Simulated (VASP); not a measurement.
Input of a VASP 6.6.1 run:

Contents of POSCAR:

```
CdS
1.0
    0.0000000000      2.9392087863      2.9392087863
    2.9392087863      0.0000000000      2.9392087863
    2.9392087863      2.9392087863      0.0000000000
Cd S
1 1
Direct
    0.0000000000      0.0000000000      0.0000000000
    0.2500000000      0.2500000000      0.2500000000
```

File INCAR.step1:

```
ALGO = Normal
EDIFF = 1E-5
ENCUT = 520
GGA = PE
ISIF = 2
ISMEAR = 0
LASPH = T
LCHARG = F
LREAL = F
LWAVE = T
NBANDS = 16
NELM = 80
PREC = Accurate
SIGMA = 0.01
```

The input INCAR.step2:

```
AEXX = 1.0
AGGAC = 0.0
ALDAC = 0.0
ALGO = Normal
EDIFF = 1E-7
ENCUT = 520
GGA = PE
ISIF = 2
ISMEAR = 0
ISTART = 1
LASPH = T
LCHARG = F
LHFCALC = T
LREAL = F
LWAVE = F
NBANDS = 16
NELM = 80
PREC = Accurate
PRECFOCK = Normal
SIGMA = 0.01
```

KPOINTS

```
k-points
0
Gamma
  6 6 6
```

Potentials or basis: VASP PAW PBE potentials, release 64 (Cd, S).

Launch:

```bash
$ cat potpaw_PBE.64/Cd/POTCAR potpaw_PBE.64/S/POTCAR > POTCAR
$ cp INCAR.step1 INCAR
$ mpirun -np 1 vasp_std > vasp.out
$ cp INCAR.step2 INCAR
$ mpirun -np 1 vasp_std > vasp.out
```

**Question.** What does it give for the pressure?

**Answer.** 5.2 GPa.

**Question.** What does it give for the band gap on the k mesh?

**Answer.** 8.42 eV.

Caveat: the cell stands under pressure; the PAW data sets were made with another functional, which shifts forces and pressure a little.

The HF single point behind this (2 atoms in its input) took 93 min of wall time on one MPI rank of virtual AMD Turin. The host was shared, so the time is rough.
